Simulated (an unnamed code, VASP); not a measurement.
**Two plane-wave programs on Si3N2**

```
Si N
1.0
     1.38320    0.79859    7.80668
    -1.38320    0.79859    7.80668
     0.00000   -1.59718    7.80668
Si N
3 2
Direct
  0.78312 0.78312 0.78312
  0.21688 0.21688 0.21688
  0.00000 0.00000 0.00000
  0.62294 0.62294 0.62294
  0.37706 0.37706 0.37706
```

Alike in both runs: functional PBE; k mesh 12 × 12 × 12; occupations gaussian, width 0.1 eV; no spin polarisation.

The unnamed code relaxed the structure, and its values are those at the end. VASP's run is a single point on that final structure, the one shown.

|  | VASP | unnamed code |
| --- | --- | --- |
| version | VASP 6.6.1 | unnamed code |
| potentials or method | VASP PAW PBE potentials, release 64 (Si, N), cutoff 520 eV | scalar-relativistic, plane waves, PAW |
| valence electrons in the cell | 22 | 22 |

|  | VASP | unnamed code | unnamed code less VASP |
| --- | --- | --- | --- |
| gap on the k mesh at the Fermi level (eV) | none | none | - |
| pressure (GPa) | 0.0 | 0.0 | -0.02 |

A gap of «none» marks a metal or a gap that the smearing closes. The functional is the same, so the differences come from potentials, cutoffs and numerics.

How long it took:

|  | unnamed code | VASP |
| --- | --- | --- |
| wall time | 61 s | not given |
| run on | 1 thread | 1 core |
| processor | Intel Xeon Platinum 8259CL (Skylake/Cascade Lake) | Intel Xeon Platinum 8259CL (Skylake/Cascade Lake) |
| launch command | `dft run input.yaml --threads 1 --pin off --max-ram 2560MiB --backend cpu --events-out ev --progress --plain --runs-dir out` | `mpirun -np 1 vasp_std > vasp.out` |

Each run was timed once on a host shared with other jobs, which can slow it. The unnamed code's time covers its whole relaxation, of 5 steps. The unnamed code was a development build. These times show the scale of the cost.
